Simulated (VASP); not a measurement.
**Si4N: single point with PBE**

Crystal: Si4N.

```
CELL_PARAMETERS angstrom
-2.67349 2.67349 2.67349
2.67349 -2.67349 2.67349
2.67349 2.67349 -2.67349
ATOMIC_POSITIONS crystal
Si 0.40558 0.40558 0.40558
Si 0.59442 0.00000 0.00000
Si 0.00000 0.00000 0.59442
Si 0.00000 0.59442 0.00000
N 0.00000 0.00000 0.00000
```

The cell was generated, and may not be a known phase.

| Item | Value |
| --- | --- |
| Program | VASP 6.6.1 |
| Task | single point |
| Functional | PBE |
| Potentials or basis | VASP PAW PBE potentials, release 64 (Si, N) |
| Cutoff | 600 eV |
| k mesh | 4 × 4 × 4 |
| Occupations | gaussian, width 0.2 eV |
| Spin | no spin polarisation |
| Dipole correction | no |
| Further INCAR settings | ALGO = Normal; EDIFF = 1e-06; NBANDS = 18 |

- Pressure: -0.7 GPa
- Largest force: 0.052 eV/Å
- Band gap on the k mesh: zero (an odd number of electrons rules out a gap without spin polarisation)

Forces on the atoms (eV/Å):
```
Si   0.030  0.030  0.030
Si   0.030 -0.030 -0.030
Si  -0.030 -0.030  0.030
Si  -0.030  0.030 -0.030
N    0.000  0.000  0.000
```

Levels at points of the mesh, in eV from the Fermi level:
```
           k point  band 6  band 7  band 8  band 9  band 10  band 11  band 12  band 13  band 14  band 15
(0.00, 0.00, 0.00)   -4.47   -4.47   -4.47   -2.38    -2.38    -2.38     0.81     0.81     2.23     2.23
(0.50, 0.00, 0.00)   -5.97   -3.98   -2.32   -2.12    -1.74    -0.72     1.10     1.90     2.15     2.50
(0.50, 0.50, 0.50)   -5.84   -3.29   -3.29   -3.29    -0.45     0.03     0.03     0.03     0.52     7.15
```

Wall time 18 s on 1 thread of Intel Xeon 8481C, on a shared host, peak memory 0.22 GiB.

Caveat: the k points lie up to 0.42 Å⁻¹ apart, too coarse for converged energies and pressures of a metal; an odd number of electrons without spin polarisation forces a metal; a magnetic or distorted state may lie lower.
